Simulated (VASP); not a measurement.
Here is a VASP 6.6.1 calculation.

File INCAR:

```
SYSTEM = Fe3Co
ALGO = Normal
EDIFF = 1E-6
ENCUT = 520
GGA = PS
ISIF = 2
ISMEAR = 0
ISPIN = 2
LASPH = .TRUE.
LCHARG = .FALSE.
LMAXMIX = 4
LORBIT = 11
LREAL = .FALSE.
LWAVE = .FALSE.
MAGMOM = 2.63 2.9 2.9 2
NBANDS = 28
NELM = 150
PREC = Accurate
SIGMA = 0.1
```

File KPOINTS:

```
k-points
0
G
  10 10 14
  0 0 0
```

POSCAR

```
Fe3Co
1.0
    3.9687030219      0.0000000000      0.0000000000
    0.0000000000      3.9687030219      0.0000000000
    0.0000000000      0.0000000000      2.7904881959
Fe Co
3 1
Direct
    0.5000000000      0.5000000000      0.0000000000
    0.5000000000      0.0000000000      0.5000000000
    0.0000000000      0.5000000000      0.5000000000
    0.0000000000      0.0000000000      0.0000000000
```

Potentials or basis: VASP PAW PBE potentials, release 64 (Fe, Co).

Command:

```sh
$ cat potpaw_PBE.64/Fe/POTCAR potpaw_PBE.64/Co/POTCAR > POTCAR
$ mpirun -np 1 vasp_std > vasp.out
```

Problem. Predict the net moment.

Solution. 9.03 μB per cell.

Problem. Estimate the site moments.

Solution. Fe +2.24, +2.52 (each value once); Co +1.71 μB.

Run time: the PBEsol single point behind this (4 atoms in its input) took 6.2 min (wall time) on one MPI rank of Intel Xeon (Emerald Rapids). The host was shared with other jobs.
